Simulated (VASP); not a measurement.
# SnSe (Fm-3m) in VASP: further runs

Runs on SnSe. Level: HSE06. Tasks: single point.

All numbers are computed with VASP 6.6.1; they aren't measurements. Logs are shortened: lines on timing, memory, paths and dates and some standing lists are left out, and cuts for length are marked.

### 1 The cell of the first run

The structure is cubic, space group Fm-3m (No. 225). Conventional cell: a = 5.824 Å, b = 5.824 Å, c = 5.824 Å, α = 90.00°, β = 90.00°, γ = 90.00°. Within 3.8 Å of Sn (site symmetry m-3m) lie 6 Se at 2.91 Å. Within 3.8 Å of Se (site symmetry m-3m) lie 6 Sn at 2.91 Å.

### 2 Single point, HSE06 (strain -3.0%)

POSCAR reads:

```
SnSe
1.0
    0.0000000000      2.9120497591      2.9120497591
    2.9120497591      0.0000000000      2.9120497591
    2.9120497591      2.9120497591      0.0000000000
Sn Se
1 1
Direct
    0.0000000000      0.0000000000      0.0000000000
    0.5000000000      0.5000000000      0.5000000000
```

INCAR.step1 reads:

```
SYSTEM = SnSe
ALGO = Normal ; EDIFF = 1E-5
ENCUT = 450 ; GGA = PE
GGA_COMPAT = .FALSE. ; ISIF = 2
ISMEAR = -1 ; KPAR = 8
LASPH = .TRUE. ; LREAL = .FALSE.
LWAVE = .TRUE. ; NBANDS = 17
NELM = 120 ; PREC = Accurate
SIGMA = 0.02
```

INCAR.step2 reads:

```
SYSTEM = SnSe
ALGO = Normal ; EDIFF = 1E-6
ENCUT = 450 ; GGA = PE
GGA_COMPAT = .FALSE. ; HFSCREEN = 0.2079
ISIF = 2 ; ISMEAR = -1
ISTART = 1 ; KPAR = 8
LASPH = .TRUE. ; LCHARG = .TRUE.
LHFCALC = .TRUE. ; LREAL = .FALSE.
LVHAR = .TRUE. ; LWAVE = .FALSE.
NBANDS = 17 ; NELM = 120
PREC = Accurate ; PRECFOCK = Normal
SIGMA = 0.02
```

KPOINTS reads:

```
k-points
0
G
  6 6 6
  0 0 0
```

Potentials or basis: VASP PAW PBE potentials, release 64 (Sn_d, Se).

Run with:

```sh
$ cat potpaw_PBE.64/Sn_d/POTCAR potpaw_PBE.64/Se/POTCAR > POTCAR
$ cp INCAR.step1 INCAR
$ mpirun -np 8 vasp_std > vasp.out
$ cp INCAR.step2 INCAR
$ mpirun -np 8 vasp_std > vasp.out
```

OUTCAR:

```text
SYSTEM = SnSe
   EDIFF = 1E-6
   ENCUT = 450
   GGA = PE
   HFSCREEN = 0.2079
   ISIF = 2
   ISMEAR = -1
   ISTART = 1
   LASPH = .TRUE.
   LHFCALC = .TRUE.
   LREAL = .FALSE.
   NELM = 120
   PREC = Accurate
   PRECFOCK = Normal

 ion  position               nearest neighbor table
   1  0.000  0.000  0.000-   2 2.91   2 2.91   2 2.91   2 2.91   2 2.91   2 2.91
   2  0.500  0.500  0.500-   1 2.91   1 2.91   1 2.91   1 2.91   1 2.91   1 2.91

  LATTYP: Found a face centered cubic cell.
 ALAT       =     5.8240995182

  Lattice vectors:

 A1 = (   0.0000000000,   2.9120497591,   2.9120497591)
 A2 = (   2.9120497591,   0.0000000000,   2.9120497591)
 A3 = (   2.9120497591,   2.9120497591,   0.0000000000)

Analysis of symmetry for initial positions (statically):
=====================================================================
 Subroutine PRICEL returns:
 Original cell was already a primitive cell.

 Routine SETGRP: Setting up the symmetry group for a
 face centered cubic supercell.

 Subroutine GETGRP returns: Found 48 space group operations
 (whereof 48 operations were pure point group operations)
 out of a pool of 48 trial point group operations.

The static configuration has the point symmetry O_h .

Analysis of symmetry for dynamics (positions and initial velocities):
=====================================================================
 Subroutine PRICEL returns:
 Original cell was already a primitive cell.

 Routine SETGRP: Setting up the symmetry group for a
 face centered cubic supercell.

 Subroutine GETGRP returns: Found 48 space group operations
 (whereof 48 operations were pure point group operations)
 out of a pool of 48 trial point group operations.

The dynamic configuration has the point symmetry O_h .

 Subroutine INISYM returns: Found 48 space group operations
 (whereof 48 operations are pure point group operations),
 and found     1 'primitive' translations

----------------------------------------------------------------------------------------

                                     Primitive cell

  volume of cell :      49.3886

  direct lattice vectors                    reciprocal lattice vectors
     0.000000000  2.912049759  2.912049759    -0.171700363  0.171700363  0.171700363
     2.912049759  0.000000000  2.912049759     0.171700363 -0.171700363  0.171700363
[... 81 lines left out ...]
   NFREE  =      0    steps in history (QN), initial steepest desc. (CG)
   ISIF   =      2    stress and relaxation
   ISYM   =      3    0-nonsym 1-usesym 2-fastsym
   POTIM  = 0.5000    time-step for ionic-motion
   TEBEG  =    0.0;   TEEND  =   0.0 temperature during run
   PSTRESS=    0.0 pullay stress
   NELECT =      20.0000    total number of electrons
   NUPDOWN=      -1.0000    fix difference up-down
   EMIN   =  10.00;   EMAX   =-10.00  energy-range for DOS
   EFERMI =   0.00;   METHOD = LEGACY
   ISMEAR =    -1;   SIGMA  =   0.02  broadening in eV -4-tet -1-fermi 0-gaus
   EFERMI_NEDOS =   21; number of points for ismear=-14 and -15
   IALGO  =     38    algorithm
   IMIX   =      1    mixing-type and parameters
     AMIX     =   0.40;   BMIX     =  1.00
     AMIX_MAG =   1.60;   BMIX_MAG =  1.00
  volume/ion in A,a.u.               =      24.69       166.65
  Fermi-wavevector in a.u.,A,eV,Ry     =   1.211182  2.288802 19.959224  1.466962
  Thomas-Fermi vector in A             =   2.346705
   LORBIT       =      0    0 simple, 1 ext, 2 COOP (PROOUT), +10 PAW based schemes
   GGA     = PE    functional components
   LHFCALC =     T    Hartree Fock is set to
   PRECFOCK=normal    Normal, Fast or Accurate (Low or Medium for compatibility)
   ENCUT4O =  -1.0   cutoff for four orbital integrals eV
   NKREDX  =     1    reduce k-point grid by
   NKREDY  =     1    reduce k-point grid by
   NKREDZ  =     1    reduce k-point grid by
   AEXX    =    0.2500 exact exchange contribution
   HFSCREEN=    0.2079 screening length (either q_TF or 0.3 A-1)
   HFSCREENC=   0.2079 screening length for correlation (either q_TF or 0.3 A-1)
   ENCUTFOCK=  -1.0 apply spherical cutoff to Coloumb kernel
   IVDW    =     0    specifies the selected vdW correction
   LEPSILON=     F    determine dielectric tensor
   LRPA    =     F    only Hartree local field effects (RPA)
 non-spin polarized calculation
  energy-cutoff  :      450.00
  volume of cell :       49.39
 maximum number of plane-waves:      1090
  NGX = 24; NGY = 24; NGZ = 24

 number of electron      20.0000006 magnetization

 Free energy of the ion-electron system (eV)
  ---------------------------------------------------
  ext. energy  EPLUGINS =         0.00000000
  ---------------------------------------------------
  free energy    TOTEN  =        -9.69927908 eV

  energy without entropy =       -9.69927908  energy(sigma->0) =       -9.69927908

 E-fermi :   7.2324     XC(G=0):  -8.3570

 val. band max:        6.7495586086   @ k =   0.5000   0.0000   0.0000
 cond. band min:       7.6990254412   @ k =   0.5000   0.0000   0.0000
 fundamental gap:      0.9494668326
 Fermi energy:         7.2323788669

 k-point     1 :       0.0000    0.0000    0.0000
  band No.  band energies     occupation
      1     -17.3319      2.00000
      2     -17.3319      2.00000
      3     -17.3197      2.00000
      4     -17.3197      2.00000
      5     -17.3197      2.00000
      6      -9.6618      2.00000
[... 297 lines left out ...]
      4     -17.3028      2.00000
      5     -17.2932      2.00000
      6      -7.9034      2.00000
[... 9 lines left out ...]
     16      19.1757      0.00000
     17      20.4617      0.00000

------------------------ aborting loop because EDIFF is reached ----------------------------------------

  FORCE on cell =-STRESS in cart. coord.  units (eV):
  Direction    XX          YY          ZZ          XY          YZ          ZX
  --------------------------------------------------------------------------------------
  -------------------------------------------------------------------------------------
  Total        1.7321593      1.7321593      1.7321593      0.0000000      0.0000000      0.0000000
  in kB       56.1916828     56.1916828     56.1916828      0.0000000      0.0000000      0.0000000
  external PRESSURE =      56.1916828 kB  Pullay stress =       0.0000000 kB

 VOLUME and BASIS-vectors are now :
 -----------------------------------------------------------------------------
  energy-cutoff  :      450.00
  volume of cell :       49.39
      direct lattice vectors                 reciprocal lattice vectors
     0.000000000  2.912049759  2.912049759    -0.171700363  0.171700363  0.171700363
     2.912049759  0.000000000  2.912049759     0.171700363 -0.171700363  0.171700363
     2.912049759  2.912049759  0.000000000     0.171700363  0.171700363 -0.171700363

 POSITION                                       TOTAL-FORCE (eV/Angst)
 -----------------------------------------------------------------------------------
      0.00000      0.00000      0.00000        -0.000000     -0.000000     -0.000000
      2.91205      2.91205      2.91205         0.000000      0.000000      0.000000
 -----------------------------------------------------------------------------------
    total drift:                               -0.000001     -0.000001     -0.000001

  FREE ENERGIE OF THE ION-ELECTRON SYSTEM (eV)
  ---------------------------------------------------
  free  energy   TOTEN  =        -9.6992790751 eV

  energy  without entropy=       -9.6992790751  energy(sigma->0) =       -9.69927908
```

OUTCAR.step1:

```text
SYSTEM = SnSe
   EDIFF = 1E-5
   ENCUT = 450
   GGA = PE
   ISIF = 2
   ISMEAR = -1
   LASPH = .TRUE.
[... 529 lines left out ...]
      0.00000      0.00000      0.00000        -0.000000      0.000000      0.000000
      2.91205      2.91205      2.91205         0.000000      0.000000      0.000000
 -----------------------------------------------------------------------------------
    total drift:                               -0.000000      0.000000      0.000000

  FREE ENERGIE OF THE ION-ELECTRON SYSTEM (eV)
  ---------------------------------------------------
  free  energy   TOTEN  =        -8.1209342575 eV

  energy  without entropy=       -8.1209342575  energy(sigma->0) =       -8.12093426
```

It took 28 min on 8 MPI ranks of AMD EPYC 7R43 (Zen 3), shared host; peak memory 0.23 GiB.

What came out:

```
Free energy            : -9.6993 eV
Pressure               : 5.6 GPa
Band gap on the k mesh : 0.95 eV
```

Levels at points of the mesh, in eV from the valence-band top:
| k point | band 8 | band 9 | band 10 | band 11 | band 12 | band 13 |
| --- | --- | --- | --- | --- | --- | --- |
| (0.00, 0.00, 0.00) | -3.11 | -3.11 | -3.11 | 5.23 | 5.23 | 5.23 |
| (0.50, 0.00, 0.00) | -2.83 | -2.83 | 0.00 | 0.95 | 1.32 | 1.32 |
| (0.50, 0.50, 0.00) | -6.79 | -4.91 | -4.91 | 2.83 | 6.56 | 6.56 |

Caveat: the cell differs from its parent crystal (strain -3.0%); the cell stands under pressure; the structure was generated, so it needn't be the stable form of SnSe; the PAW data sets were made with another functional, which shifts forces and pressure a little; spin-orbit coupling is left out, which moves the levels of the heavy elements. A k mesh can miss the band edges.

### 3 Single point, HSE06 (strain +4.0%)

POSCAR reads:

```
SnSe
1.0
    0.0000000000      3.1221976799      3.1221976799
    3.1221976799      0.0000000000      3.1221976799
    3.1221976799      3.1221976799      0.0000000000
Sn Se
1 1
Direct
    0.0000000000      0.0000000000      0.0000000000
    0.5000000000      0.5000000000      0.5000000000
```

INCAR.step1 reads:

```
SYSTEM = SnSe
ALGO = Normal
EDIFF = 1E-5
ENCUT = 400
GGA = PE
GGA_COMPAT = .FALSE.
ISIF = 2
ISMEAR = -1
LASPH = .TRUE.
LCHARG = .FALSE.
LREAL = .FALSE.
LWAVE = .TRUE.
NBANDS = 17
NELM = 120
PREC = Accurate
SIGMA = 0.02
```

INCAR.step2 reads:

```
SYSTEM = SnSe
ALGO = Normal
EDIFF = 1E-6
ENCUT = 400
GGA = PE
GGA_COMPAT = .FALSE.
HFSCREEN = 0.2079
ISIF = 2
ISMEAR = -1
ISTART = 1
LASPH = .TRUE.
LCHARG = .FALSE.
LHFCALC = .TRUE.
LREAL = .FALSE.
LWAVE = .FALSE.
NBANDS = 17
NELM = 120
PREC = Accurate
PRECFOCK = Normal
SIGMA = 0.02
```

KPOINTS is that of step 2.

Potentials or basis: VASP PAW PBE potentials, release 64 (Sn_d, Se).

Run with:

```sh
$ cat potpaw_PBE.64/Sn_d/POTCAR potpaw_PBE.64/Se/POTCAR > POTCAR
$ cp INCAR.step1 INCAR
$ mpirun -np 1 vasp_std > vasp.out
$ cp INCAR.step2 INCAR
$ mpirun -np 1 vasp_std > vasp.out
```

Run time: 1.6 h. Hardware: 1 thread of Intel Xeon 8259CL, shared host; peak memory 0.29 GiB.

The run converged. Its results:

```
Free energy            : -9.6551 eV
Pressure               : -4.7 GPa
Band gap on the k mesh : 0.16 eV
```

Levels at points of the mesh, in eV from the valence-band top:
| k point | band 6 | band 7 | band 8 | band 9 | band 10 | band 11 | band 12 | band 13 | band 14 | band 15 |
| --- | --- | --- | --- | --- | --- | --- | --- | --- | --- | --- |
| (0.00, 0.00, 0.00) | -14.88 | -6.01 | -2.48 | -2.48 | -2.48 | 4.35 | 4.35 | 4.35 | 6.30 | 6.30 |
| (0.50, 0.00, 0.00) | -14.07 | -8.64 | -2.25 | -2.25 | 0.00 | 0.16 | 1.44 | 1.44 | 8.42 | 10.24 |
| (0.50, 0.50, 0.00) | -13.85 | -6.79 | -5.63 | -3.86 | -3.86 | 3.53 | 5.28 | 5.28 | 5.86 | 10.68 |

Caveat: the cell differs from its parent crystal (strain +4.0%); the cell stands under tension; the structure was generated, so it needn't be the stable form of SnSe; the PAW data sets were made with another functional, which shifts forces and pressure a little; spin-orbit coupling is left out, which moves the levels of the heavy elements.

### 4 Single point, HSE06 (strain -1.0%)

POSCAR reads:

```
SnSe
1.0
    0.0000000000      2.9720920222      2.9720920222
    2.9720920222      0.0000000000      2.9720920222
    2.9720920222      2.9720920222      0.0000000000
Sn Se
1 1
Direct
    0.0000000000      0.0000000000      0.0000000000
    0.5000000000      0.5000000000      0.5000000000
```

INCAR.step1 reads:

```
PREC = Accurate ; ENCUT = 400
EDIFF = 1E-5 ; ISMEAR = -1
SIGMA = 0.02 ; LREAL = False
LASPH = True ; NELM = 120
ALGO = Normal ; ISIF = 2
LWAVE = True ; LCHARG = False
GGA = PE ; NBANDS = 17
GGA_COMPAT = False
```

INCAR.step2 reads:

```
PREC = Accurate ; ENCUT = 400
EDIFF = 1E-6 ; ISMEAR = -1
SIGMA = 0.02 ; LREAL = False
LASPH = True ; NELM = 120
ALGO = Normal ; ISIF = 2
LWAVE = False ; LCHARG = False
GGA = PE ; LHFCALC = True
HFSCREEN = 0.2079 ; PRECFOCK = Normal
ISTART = 1 ; NBANDS = 17
GGA_COMPAT = False
```

KPOINTS reads:

```
regular mesh
0
Gamma
  6 6 6
```

Potentials or basis: VASP PAW PBE potentials, release 64 (Sn_d, Se).

Run with:

```sh
$ cat potpaw_PBE.64/Sn_d/POTCAR potpaw_PBE.64/Se/POTCAR > POTCAR
$ cp INCAR.step1 INCAR
$ mpirun -np 1 vasp_std > vasp.out
$ cp INCAR.step2 INCAR
$ mpirun -np 1 vasp_std > vasp.out
```

OUTCAR:

```text
PREC = Accurate
   ENCUT = 400
   EDIFF = 1E-6
   ISMEAR = -1
   LREAL = False
   LASPH = True
   NELM = 120
   ISIF = 2
   GGA = PE
   LHFCALC = True
   HFSCREEN = 0.2079
   PRECFOCK = Normal
   ISTART = 1

 ion  position               nearest neighbor table
   1  0.000  0.000  0.000-   2 2.97   2 2.97   2 2.97   2 2.97   2 2.97   2 2.97
   2  0.500  0.500  0.500-   1 2.97   1 2.97   1 2.97   1 2.97   1 2.97   1 2.97

[... 505 lines left out ...]
     16      18.0768      0.00000
     17      19.5580      0.00000

------------------------ aborting loop because EDIFF is reached ----------------------------------------

  FORCE on cell =-STRESS in cart. coord.  units (eV):
  Direction    XX          YY          ZZ          XY          YZ          ZX
  --------------------------------------------------------------------------------------
  -------------------------------------------------------------------------------------
  Total        0.4596534      0.4596534      0.4596534      0.0000000     -0.0000000     -0.0000000
  in kB       14.0256925     14.0256925     14.0256925      0.0000000     -0.0000000     -0.0000000
  external PRESSURE =      14.0256925 kB  Pullay stress =       0.0000000 kB

 VOLUME and BASIS-vectors are now :
 -----------------------------------------------------------------------------
  energy-cutoff  :      400.00
  volume of cell :       52.51
      direct lattice vectors                 reciprocal lattice vectors
     0.000000000  2.972092022  2.972092022    -0.168231669  0.168231669  0.168231669
     2.972092022  0.000000000  2.972092022     0.168231669 -0.168231669  0.168231669
     2.972092022  2.972092022  0.000000000     0.168231669  0.168231669 -0.168231669

 POSITION                                       TOTAL-FORCE (eV/Angst)
 -----------------------------------------------------------------------------------
      0.00000      0.00000      0.00000        -0.000000     -0.000000      0.000000
      2.97209      2.97209      2.97209         0.000000      0.000000     -0.000000
 -----------------------------------------------------------------------------------
    total drift:                                0.000011      0.000037      0.000015

  FREE ENERGIE OF THE ION-ELECTRON SYSTEM (eV)
  ---------------------------------------------------
  free  energy   TOTEN  =        -9.7658970797 eV

  energy  without entropy=       -9.7658970709  energy(sigma->0) =       -9.76589708
```

OUTCAR.step1:

```text
PREC = Accurate
   ENCUT = 400
   EDIFF = 1E-5
   ISMEAR = -1
   LREAL = False
[... 530 lines left out ...]
      0.00000      0.00000      0.00000         0.000000      0.000000     -0.000000
      2.97209      2.97209      2.97209        -0.000000     -0.000000      0.000000
 -----------------------------------------------------------------------------------
    total drift:                               -0.000000      0.000000      0.000000

  FREE ENERGIE OF THE ION-ELECTRON SYSTEM (eV)
  ---------------------------------------------------
  free  energy   TOTEN  =        -8.2139658259 eV

  energy  without entropy=       -8.2139658257  energy(sigma->0) =       -8.21396583
```

OSZICAR.step1:

```text
N       E                     dE             d eps       ncg     rms          rms(c)
DAV:   1     0.119267396611E+03    0.11927E+03   -0.87255E+03   568   0.125E+03
DAV:   2     0.238383986806E+01   -0.11688E+03   -0.11388E+03   602   0.309E+02
DAV:   3    -0.810381835121E+01   -0.10488E+02   -0.10435E+02   654   0.858E+01
DAV:   4    -0.836336156126E+01   -0.25954E+00   -0.25939E+00   674   0.145E+01
DAV:   5    -0.837057935363E+01   -0.72178E-02   -0.72176E-02   732   0.226E+00    0.333E+00
DAV:   6    -0.821427067371E+01    0.15631E+00   -0.37057E-01   780   0.364E+00    0.203E+00
DAV:   7    -0.821238813126E+01    0.18825E-02   -0.73306E-02   636   0.124E+00    0.946E-01
DAV:   8    -0.821401975135E+01   -0.16316E-02   -0.73994E-03   643   0.759E-01    0.965E-02
DAV:   9    -0.821391708173E+01    0.10267E-03   -0.11008E-03   788   0.286E-01    0.450E-02
DAV:  10    -0.821396148730E+01   -0.44406E-04   -0.13510E-04   605   0.666E-02    0.113E-02
DAV:  11    -0.821396582590E+01   -0.43386E-05   -0.16484E-05   648   0.341E-02
   1 F= -.82139658E+01 E0= -.82139658E+01  d E =-.206626E-09
```

Run time: 25 min. Hardware: 1 thread of Intel Xeon 6975P-C (Granite Rapids), shared host; peak memory 0.27 GiB.

Results:

```yaml
Free_energy: -9.7659 eV
Pressure: 1.4 GPa
Band_gap_on_the_k_mesh: 0.59 eV
```

Caveat: the cell differs from its parent crystal (strain -1.0%); the structure was generated, so it needn't be the stable form of SnSe; the PAW data sets were made with another functional, which shifts forces and pressure a little; spin-orbit coupling is left out, which moves the levels of the heavy elements. A k mesh can miss the band edges.

### 5 Summary

| cell | cutoff (eV) | second try | gap on the mesh (eV) | pressure (GPa) |
| --- | --- | --- | --- | --- |
| a = 4.118 Å, angles 60.0°, 2 atoms | 450 | timeout | 0.95 | 5.6 |
| a = 4.415 Å, angles 60.0°, 2 atoms | 400 | - | 0.16 | -4.7 |
| a = 4.203 Å, angles 60.0°, 2 atoms | 400 | - | 0.59 | 1.4 |

Alike in all rows: task single point; level HSE06; potentials or basis VASP PAW PBE potentials, release 64 (Sn_d, Se); no spin polarisation; k mesh 6 × 6 × 6; smearing fermi-dirac 0.02 eV.

Caveats: the structure was generated, so it needn't be the stable form of SnSe; the PAW data sets were made with another functional, which shifts forces and pressure a little; spin-orbit coupling is left out, which moves the levels of the heavy elements; the cell stands under pressure (at least some runs); the cell stands under tension (at least some runs).

Absolute energies hang on the potentials; compare differences alone.
